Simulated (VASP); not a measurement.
Runs of VASP 6.6.1 on MgF2. It takes space group Fm-3m (No. 225, cubic). The conventional cell has a = 4.923 Å, b = 4.923 Å, c = 4.923 Å, α = 90.00°, β = 90.00°, γ = 90.00°. Within 2.8 Å of Mg (site symmetry m-3m) lie 8 F at 2.13 Å. F (site symmetry -43m) has 4 Mg at 2.13 Å and 6 F at 2.46 Å within 2.8 Å. 

```tsv
level	potentials or basis	k mesh	cutoff (eV)	gap on the mesh (eV)	pressure (GPa)
PBE	VASP PAW PBE potentials, release 64 (Mg, F)	4 × 4 × 4	600	6.46	4.1
r2SCAN	VASP PAW PBE potentials, release 64 (Mg, F)	4 × 4 × 4	660	7.30	(a)
PBE	VASP PAW PBE potentials, release 64 (Mg, F)	6 × 6 × 6	600	6.46	4.1
LDA	VASP PAW LDA potentials, release 64 (Mg, F)	4 × 4 × 4	600	6.14	-8.0
```

Alike in all rows: task single point; no spin polarisation; cell as given; smearing gaussian 0.01 eV.

Q: Estimate the missing entries.

A: (a) -1.7.

Caveats: some runs use coarse meshes; the structure was generated, so it needn't be the stable form of MgF2; the PAW data sets were made with another functional, which shifts forces and pressure a little (at least some runs); the cell stands under pressure (at least some runs).

A k mesh can miss the band edges.

Wall times with 3 atoms in the input: LDA single point, 2.3 s; PBE single point (2 runs), 3 to 4.7 s each; r2SCAN single point, 15 s. They ran on one MPI rank of AMD EPYC 9R45 (Zen 5). Launch command: `mpirun -np 1 vasp_std > vasp.out`. Each time covers all that its run computed. The hosts were shared with other jobs.
